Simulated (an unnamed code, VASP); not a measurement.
## As in VASP and in the unnamed code

```xyz
1
Lattice="2.9795 -0.1006 0.3238 -0.1006 2.5830 0.2619 0.3238 0.2619 2.5486" Properties=species:S:1:pos:R:3 pbc="T T T"
As    1.6013    1.3721    1.5671
```

Change from the starting cell: cell sheared at random, sigma 0.1, atoms nudged by 0.01 Å.

Alike in both runs: task single point; functional PBEsol-based global hybrid with a share of 0.25 of exact exchange; k mesh 5 × 5 × 6; occupations fermi-dirac, width 0.05 eV; no spin polarisation.

|  | VASP | unnamed code |
| --- | --- | --- |
| version | VASP 6.6.1 | unnamed code |
| potentials or method | VASP PAW PBE potentials, release 64 (As) | unnamed-code PAW |
| plane-wave cutoff (eV) | 520 | 420 |
| valence electrons in the cell | 5 | 15 |

```csv
,VASP,unnamed code,unnamed code less VASP
gap on the k mesh at the Fermi level (eV),none,none,-
pressure (GPa),0.3,0.8,+0.47
"traceless stress, the component that is largest in VASP (GPa)",-9.75,-9.87,-0.125
```

VASP's potentials were made for PBE, not for PBEsol-based global hybrid. A gap of «none» marks a metal or a gap that the smearing closes. VASP's potentials hold 5 valence electrons a cell and the unnamed code's 15, so a difference there can come from the potentials and not from the codes.

The k mesh is coarse, so the values compare programs but aren't converged.

Cost of the runs:

|  | VASP | unnamed code |
| --- | --- | --- |
| wall time | not given | 13 s |
| run on | 1 core | 2 threads |
| processor | AMD EPYC 9R45 (Zen 5) | AMD EPYC 7R13 (Zen 3) |
| GPUs | none | 1 NVIDIA H100 GPU |
| launch command | `mpirun -np 1 vasp_std > vasp.out` | not recorded |

Each run was timed once on a host shared with other jobs, which can slow it. A time includes anything else that the run computed. The unnamed code was a development build.
